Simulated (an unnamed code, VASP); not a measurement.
## One calculation of Ga, two programs

```
CELL_PARAMETERS angstrom
1.34943 -3.89416 0.00000
1.34943 3.89416 0.00000
0.00000 0.00000 3.29375
ATOMIC_POSITIONS crystal
Ga 0.86627 0.13373 0.25000
Ga 0.13373 0.86627 0.75000
```

Alike in both runs: task relaxation of cell and atoms; functional LDA; k mesh 16 × 16 × 14; occupations fermi-dirac, width 0.15 eV; no spin polarisation.

|  | VASP | unnamed code |
| --- | --- | --- |
| version | VASP 6.6.1 | unnamed code |
| potentials or method | VASP PAW LDA potentials, release 64 (Ga_d) | scalar-relativistic, plane waves, PAW |
| plane-wave cutoff (eV) | 600 | 420 |
| valence electrons in the cell | 26 | 26 |

|  | VASP | unnamed code | unnamed code less VASP |
| --- | --- | --- | --- |
| gap on the k mesh at the Fermi level, each at its own relaxed structure (eV) | none | none | - |
| relaxed volume (Å³/atom) | 17.37 | 17.34 | -0.033 |
| relaxed length of the cell vector where the two differ most in proportion (Å) | 4.137 | 4.134 | -0.0037 |

LDA's correlation is that of Perdew and Zunger in VASP and of Perdew and Wang (1992) in the unnamed code. A gap of «none» marks a metal or a gap that the smearing closes.

Run times:

|  | VASP | unnamed code |
| --- | --- | --- |
| wall time | not given | 89 s |
| run on | 1 core | 1 thread |
| processor | AMD EPYC 9R45 (Zen 5) | Arm Neoverse V1 |
| launch command | `mpirun -np 1 vasp_std > vasp.out` | `dft run input.yaml --threads 1 --pin off --max-ram 3072MiB --backend cpu --events-out ev --progress --plain --runs-dir out` |

Each run was timed once on a host shared with other jobs, which can slow it. The unnamed code's time covers its whole relaxation, of 4 steps. The unnamed code was a development build.
